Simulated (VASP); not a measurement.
# LiBe4 (Pmmm) in VASP: relaxation of cell and atoms with PBE

Aim: the relaxation of cell and atoms of LiBe4 with PBE.

Program: VASP 6.6.1. These are calculated values, not measurements. Logs are shortened: lines on timing, memory, paths and dates and some standing lists are left out, and cuts for length are marked.

**1. The cell of the first run**

It takes space group Pmmm (No. 47, orthorhombic). The conventional cell has a = 2.570 Å, b = 3.155 Å, c = 4.886 Å, α = 90.00°, β = 90.00°, γ = 90.00°. Li (site symmetry mmm) has 4 Be at 1.85 Å and 2 Li at 2.57 Å within 2.6 Å. Within 2.0 Å of Be (site symmetry mm2) lie 2 Be at 1.47 to 1.94 Å and 2 Li at 1.85 Å. Within 2.8 Å of Be (site symmetry mmm) lie 14 Be at 2.03 to 2.57 Å and 4 Li at 2.76 Å. Within 2.1 Å of Be (site symmetry mmm) lie 6 Be at 1.47 to 2.03 Å.

The cell was generated, and may not be a known phase.

**2. Relaxation of cell and atoms, PBE**

INCAR reads:

```
SYSTEM = LiBe4
PREC = Accurate ; ENCUT = 750
EDIFF = 1E-7 ; ISMEAR = 0
SIGMA = 0.2 ; LREAL = .False.
LASPH = .True. ; NELM = 120
ALGO = Normal ; ISIF = 3
LWAVE = .False. ; LCHARG = .False.
GGA = PE ; IBRION = 2
NSW = 36 ; EDIFFG = -0.08
GGA_COMPAT = .False. ; NELMIN = 4
```

KPOINTS reads:

```
Automatic mesh
0
Gamma
  6 5 3
  0 0 0
```

POSCAR reads:

```
LiBe4
1.0
    2.5697418000      0.0000000000      0.0000000000
    0.0000000000      3.1545201100      0.0000000000
    0.0000000000      0.0000000000      4.8861351500
Li Be
1 4
Direct
    0.0000000000      0.5000000000      0.5000000000
    0.0000000000      0.0000000000      0.3012770800
    0.0000000000      0.0000000000      0.6987229200
    0.5000000000      0.5000000000      0.0000000000
    0.0000000000      0.0000000000      0.0000000000
```

Potentials or basis: VASP PAW PBE potentials, release 64 (Li_sv, Be).

Launch:

```sh
$ cat potpaw_PBE.64/Li_sv/POTCAR potpaw_PBE.64/Be/POTCAR > POTCAR
$ mpirun -np 1 vasp_std > vasp.out
```

OUTCAR:

```text
SYSTEM = LiBe4
   PREC = Accurate
   ENCUT = 750
   EDIFF = 1E-7
   ISMEAR = 0
   LREAL = .False.
   LASPH = .True.
   NELM = 120
   ISIF = 3
   GGA = PE
   IBRION = 2
   NSW = 36
   EDIFFG = -0.08
   NELMIN = 4

 ion  position               nearest neighbor table
   1  0.000  0.500  0.500-   2 1.85   3 1.85   2 1.85   3 1.85
   2  0.000  0.000  0.301-   5 1.47   1 1.85   1 1.85   3 1.94
   3  0.000  0.000  0.699-   5 1.47   1 1.85   1 1.85   2 1.94
   4  0.500  0.500  0.000-   5 2.03   5 2.03   5 2.03   5 2.03
   5  0.000  0.000  0.000-   2 1.47   3 1.47   4 2.03   4 2.03   4 2.03   4 2.03

  LATTYP: Found a simple orthorhombic cell.
 ALAT       =     2.5697418000
 B/A-ratio  =     1.2275630610
 C/A-ratio  =     1.9014109316

  Lattice vectors:

 A1 = (   2.5697418000,   0.0000000000,   0.0000000000)
 A2 = (   0.0000000000,   3.1545201100,   0.0000000000)
 A3 = (   0.0000000000,   0.0000000000,   4.8861351500)

Analysis of symmetry for initial positions (statically):
=====================================================================
 Subroutine PRICEL returns:
 Original cell was already a primitive cell.

 Routine SETGRP: Setting up the symmetry group for a
 simple orthorhombic supercell.

 Subroutine GETGRP returns: Found  8 space group operations
 (whereof  8 operations were pure point group operations)
 out of a pool of  8 trial point group operations.

The static configuration has the point symmetry D_2h.

Analysis of symmetry for dynamics (positions and initial velocities):
=====================================================================
 Subroutine PRICEL returns:
 Original cell was already a primitive cell.

 Routine SETGRP: Setting up the symmetry group for a
 simple orthorhombic supercell.

 Subroutine GETGRP returns: Found  8 space group operations
 (whereof  8 operations were pure point group operations)
 out of a pool of  8 trial point group operations.

The dynamic configuration has the point symmetry D_2h.

 Subroutine INISYM returns: Found  8 space group operations
 (whereof  8 operations are pure point group operations),
 and found     1 'primitive' translations

----------------------------------------------------------------------------------------

                                     Primitive cell

  volume of cell :      39.6085

  direct lattice vectors                    reciprocal lattice vectors
     2.569741800  0.000000000  0.000000000     0.389144154  0.000000000  0.000000000
     0.000000000  3.154520110  0.000000000     0.000000000  0.317005429  0.000000000
     0.000000000  0.000000000  4.886135150     0.000000000  0.000000000  0.204660733

  length of vectors
     2.569741800  3.154520110  4.886135150     0.389144154  0.317005429  0.204660733

  position of ions in fractional coordinates (direct lattice)
     0.000000000  0.500000000  0.500000000
     0.000000000  0.000000000  0.301277080
     0.000000000  0.000000000  0.698722920
     0.500000000  0.500000000  0.000000000
     0.000000000  0.000000000  0.000000000

  ion indices of the primitive-cell ions
   primitive index   ion index
                 1           1
                 2           2
                 3           3
                 4           4
                 5           5

----------------------------------------------------------------------------------------

 KPOINTS: Automatic mesh

Automatic generation of k-mesh.
 Grid dimensions read from file:
 generate k-points for:    6    5    3

 Generating k-lattice:

  Cartesian coordinates                     Fractional coordinates (reciprocal lattice)
     0.064857359  0.000000000  0.000000000     0.166666667  0.000000000  0.000000000
     0.000000000  0.063401086  0.000000000     0.000000000  0.200000000  0.000000000
     0.000000000  0.000000000  0.068220244     0.000000000  0.000000000  0.333333333

  Length of vectors
     0.064857359  0.063401086  0.068220244

  Shift w.r.t. Gamma in fractional coordinates (k-lattice)
     0.000000000  0.000000000  0.000000000

 Subroutine IBZKPT returns following result:
 ===========================================

 Found     24 irreducible k-points:

 Following reciprocal coordinates:
            Coordinates               Weight
  0.000000  0.000000  0.000000      1.000000
  0.166667  0.000000  0.000000      2.000000
  0.333333  0.000000  0.000000      2.000000
  0.500000  0.000000  0.000000      1.000000
  0.000000  0.200000  0.000000      2.000000
  0.166667  0.200000  0.000000      4.000000
[... 16 lines left out ...]
  0.333333  0.400000  0.333333      8.000000
  0.500000  0.400000  0.333333      4.000000
   k-points           NKPTS =     24   k-points in BZ     NKDIM =     24   number of bands    NBANDS=      9
   number of dos      NEDOS =    301   number of ions     NIONS =      5
   total plane-waves  NPLWV =  32256
   dimension x,y,z NGX =    24 NGY =   28 NGZ =   48
   dimension x,y,z NGXF=    48 NGYF=   56 NGZF=   96
   ions per type =               1   4
   NGX,Y,Z   is equivalent  to a cutoff of  15.53, 14.76, 16.33 a.u.
   NGXF,Y,Z  is equivalent  to a cutoff of  31.05, 29.51, 32.66 a.u.
 SYSTEM =  LiBe4
   PREC   = accura    normal or accurate (medium, high low for compatibility)
   ISTART =      0    job   : 0-new  1-cont  2-samecut
   ICHARG =      2    charge: 1-file 2-atom 10-const
   ISPIN  =      1    spin polarized calculation?
   LNONCOLLINEAR =      F non collinear calculations
   LSORBIT =      F    spin-orbit coupling
   LASPH  =      T    aspherical Exc in radial PAW
   ENCUT  =  750.0 eV  55.12 Ry    7.42 a.u.   5.74  7.04 10.91*2*pi/ulx,y,z
   NELM   =    120;   NELMIN=  4; NELMDL= -5     # of ELM steps
   EDIFF  = 0.1E-06   stopping-criterion for ELM
   LREAL  =      F    real-space projection
   EDIFFG = -.8E-01   stopping-criterion for IOM
   NSW    =     36    number of steps for IOM
   IBRION =      2    ionic relax: 0-MD 1-quasi-New 2-CG
   NFREE  =      1    steps in history (QN), initial steepest desc. (CG)
   ISIF   =      3    stress and relaxation
   ISYM   =      2    0-nonsym 1-usesym 2-fastsym
   POTIM  = 0.5000    time-step for ionic-motion
   TEBEG  =    0.0;   TEEND  =   0.0 temperature during run
   PSTRESS=    0.0 pullay stress
   NELECT =      11.0000    total number of electrons
   NUPDOWN=      -1.0000    fix difference up-down
   EMIN   =  10.00;   EMAX   =-10.00  energy-range for DOS
   EFERMI =   0.00;   METHOD = LEGACY
   ISMEAR =     0;   SIGMA  =   0.20  broadening in eV -4-tet -1-fermi 0-gaus
   EFERMI_NEDOS =   21; number of points for ismear=-14 and -15
   IALGO  =     38    algorithm
   IMIX   =      4    mixing-type and parameters
     AMIX     =   0.40;   BMIX     =  1.00
     AMIX_MAG =   1.60;   BMIX_MAG =  1.00
  volume/ion in A,a.u.               =       7.92        53.46
  Fermi-wavevector in a.u.,A,eV,Ry     =   1.068094  2.018406 15.521875  1.140826
  Thomas-Fermi vector in A             =   2.203732
   LORBIT       =      0    0 simple, 1 ext, 2 COOP (PROOUT), +10 PAW based schemes
   GGA     = PE    functional components
   LHFCALC =     F    Hartree Fock is set to
   AEXX    =    0.0000 exact exchange contribution
   IVDW    =     0    specifies the selected vdW correction
   LEPSILON=     F    determine dielectric tensor
   LRPA    =     F    only Hartree local field effects (RPA)
 conjugate gradient relaxation of ions
 non-spin polarized calculation
 Gauss-broadening in eV      SIGMA  =   0.20
  energy-cutoff  :      750.00
  volume of cell :       39.61
 maximum number of plane-waves:      1863
 NGX is ok and might be reduce to    24

--------------------------------------- Ionic step        1  -------------------------------------------

 number of electron      11.0000001 magnetization

 Free energy of the ion-electron system (eV)
  ---------------------------------------------------
  ext. energy  EPLUGINS =         0.00000000
  ---------------------------------------------------
  free energy    TOTEN  =        -7.77363400 eV

  energy without entropy =       -7.73135817  energy(sigma->0) =       -7.75249609

 E-fermi :   6.0463     XC(G=0): -10.3001

 val. band max:        6.0348426379   @ k =   0.3333   0.4000   0.3333
 cond. band min:       6.0859038359   @ k =   0.5000   0.0000   0.0000
 fundamental gap:      0.0510611980
 Fermi energy:         6.0462549188

 k-point     1 :       0.0000    0.0000    0.0000
  band No.  band energies     occupation
      1     -40.2728      2.00000
      2      -3.8487      2.00000
      3       0.0153      2.00000
      4       1.8627      2.00000
      5       4.2315      2.00000
      6      10.1600      0.00000
      7      10.3271      0.00000
      8      11.0952      0.00000
      9      11.4914      0.00000
[... 384 lines left out ...]
  FREE ENERGIE OF THE ION-ELECTRON SYSTEM (eV)
  ---------------------------------------------------
  free  energy   TOTEN  =       -12.1676295828 eV

  energy  without entropy=      -12.1442261550  energy(sigma->0) =      -12.15592787

[... ionic steps 4 to 8 ...]

--------------------------------------- Ionic step        9  -------------------------------------------

 number of electron      10.9999990 magnetization

------------------------ aborting loop because EDIFF is reached ----------------------------------------

  FORCE on cell =-STRESS in cart. coord.  units (eV):
  Direction    XX          YY          ZZ          XY          YZ          ZX
  --------------------------------------------------------------------------------------
  -------------------------------------------------------------------------------------
  Total        2.0799763     -0.9102936     -2.3049688      0.0000000      0.0000000      0.0000000
  in kB       61.6062503    -26.9617372    -68.2702411      0.0000000      0.0000000      0.0000000
  external PRESSURE =     -11.2085760 kB  Pullay stress =       0.0000000 kB
[... 63 lines left out ...]
  energy  without entropy=      -13.9337433702  energy(sigma->0) =      -13.94341929

--------------------------------------- Ionic step       11  -------------------------------------------

 number of electron      10.9999995 magnetization

 Free energy of the ion-electron system (eV)
  ---------------------------------------------------
  ext. energy  EPLUGINS =         0.00000000
  ---------------------------------------------------
  free energy    TOTEN  =       -13.95502348 eV

  energy without entropy =      -13.93539718  energy(sigma->0) =      -13.94521033

 E-fermi :   4.4608     XC(G=0):  -9.4580

 val. band max:        4.4539482671   @ k =   0.0000   0.0000   0.3333
 cond. band min:       4.5017236271   @ k =   0.5000   0.2000   0.0000
 fundamental gap:      0.0477753601
 Fermi energy:         4.4608405716

 k-point     1 :       0.0000    0.0000    0.0000
  band No.  band energies     occupation
      1     -42.1554      2.00000
      2      -4.6749      2.00000
      3      -1.6138      2.00000
      4      -1.5223      2.00000
      5       0.9720      2.00000
      6       3.9204      1.99987
      7       5.1630      0.00000
      8       6.3504      0.00000
      9       6.5258      0.00000
[... 306 lines left out ...]
  FREE ENERGIE OF THE ION-ELECTRON SYSTEM (eV)
  ---------------------------------------------------
  free  energy   TOTEN  =       -13.9550234784 eV

  energy  without entropy=      -13.9353971850  energy(sigma->0) =      -13.94521033

 reached required accuracy - stopping structural energy minimisation
```

It took 1.7 min on 1 thread of Intel Xeon 8481C, shared host; peak memory 0.18 GiB.

What came out:

```
Free energy                           : -13.9550 eV
Relaxed volume                        : 10.41 Å³/atom
Relaxed cell                          : a = 2.119 Å, b = 4.004 Å, c = 6.135 Å, α = 90.00°, β = 90.00°, γ = 90.00°
Space group after relaxing (to 0.1 Å) : Pmmm (No. 47)
Energy gained by relaxing             : 1236.3 meV/atom
Ionic steps                           : 11
Pressure after relaxing               : 0.2 GPa
Largest force after relaxing          : 0.021 eV/Å
Band gap on the k mesh                : zero (an odd number of electrons rules out a gap without spin polarisation)
```

Forces on the atoms (eV/Å):
```
Li   0.000  0.000  0.000
Be   0.000  0.000  0.021
Be   0.000  0.000 -0.021
Be   0.000  0.000  0.000
Be   0.000  0.000  0.000
```

Stress tensor (GPa, compression positive):
```
 0.19  0.00  0.00
 0.00  0.89  0.00
 0.00  0.00 -0.40
```

Step by step:
```
step  energy change (eV)  largest force (eV/Å)  pressure (GPa)  volume (Å³)
   1              0.0000                5.8435           55.55        39.61
   2             -4.4335                3.6225            4.50        55.97
   3             -4.3940                3.4363            8.71        51.80
   4             -4.4072                3.7026            4.91        55.63
   5             -5.7641                0.5503           -7.86        62.17
   6             -5.7700                0.3487           -8.25        62.90
   7             -5.7714                0.4532           -8.06        62.50
   8             -6.0511                0.2584           -4.27        57.11
   9             -6.1094                0.0793           -1.12        54.09
  10             -6.1795                0.0067           -0.01        52.36
  11             -6.1814                0.0212            0.23        52.04
```

Final structure:
```xyz
5
Lattice="2.1188 0.0000 0.0000 0.0000 4.0039 0.0000 0.0000 0.0000 6.1346" Properties=species:S:1:pos:R:3 pbc="T T T"
Li    0.0000    2.0020    3.0673
Be    0.0000    0.0000    2.0279
Be    0.0000    0.0000    4.1067
Be    1.0594    2.0020    0.0000
Be    0.0000    0.0000    0.0000
```

Caveat: the k points lie up to 0.49 Å⁻¹ apart in the final cell, too coarse for converged energies and pressures of a metal; the volume moved by over 15 % at a fixed basis, so the end points are rough.

The gap in the log of VASP goes by the Fermi energy; the results here count the filled bands.